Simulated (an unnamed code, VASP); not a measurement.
# Au: VASP beside the unnamed code

```
Au
1.0
     1.41131   -2.55593    0.00000
     1.41131    2.55593    0.00000
     0.00000    0.00000    4.89317
Au
2
Direct
  0.60664 0.39336 0.25000
  0.33467 0.66533 0.75000
```

Alike in both runs: task single point; functional PBEsol; k mesh 20 × 20 × 10; occupations gaussian, width 0.15 eV; no spin polarisation.

|  | VASP | unnamed code |
| --- | --- | --- |
| version | VASP 6.6.1 | unnamed code |
| potentials or method | VASP PAW PBE potentials, release 64 (Au) | scalar-relativistic, plane waves, PAW |
| plane-wave cutoff (eV) | 520 | 420 |
| valence electrons in the cell | 22 | 38 |

|  | VASP | unnamed code | unnamed code less VASP |
| --- | --- | --- | --- |
| gap on the k mesh at the Fermi level (eV) | none | none | - |
| pressure (GPa) | -4.8 | -4.6 | +0.22 |
| traceless stress, the component that is largest in VASP (GPa) | -0.69 | -0.70 | -0.012 |
| rms of the force components (eV/Å) | 0.121 | 0.121 | -0.0001 |

VASP's potentials were made for PBE, not for PBEsol. Atom by atom the forces differ by 0.000 eV/Å (rms over components). A gap of «none» marks a metal or a gap that the smearing closes. VASP's potentials hold 22 valence electrons a cell and the unnamed code's 38, so a difference there can come from the potentials and not from the codes.

Neither program's run includes spin-orbit coupling.

Cost of the runs:

- unnamed code: 17 s of wall time on 1 thread of a virtual AMD Turin (Zen 5), started by `dft run input.yaml --threads 1 --pin off --max-ram 2560MiB --backend cpu --events-out ev --progress --plain --runs-dir out`.

Each run was timed once on a host shared with other jobs, which can slow it. A time includes anything else that the run computed. The unnamed code was a development build.
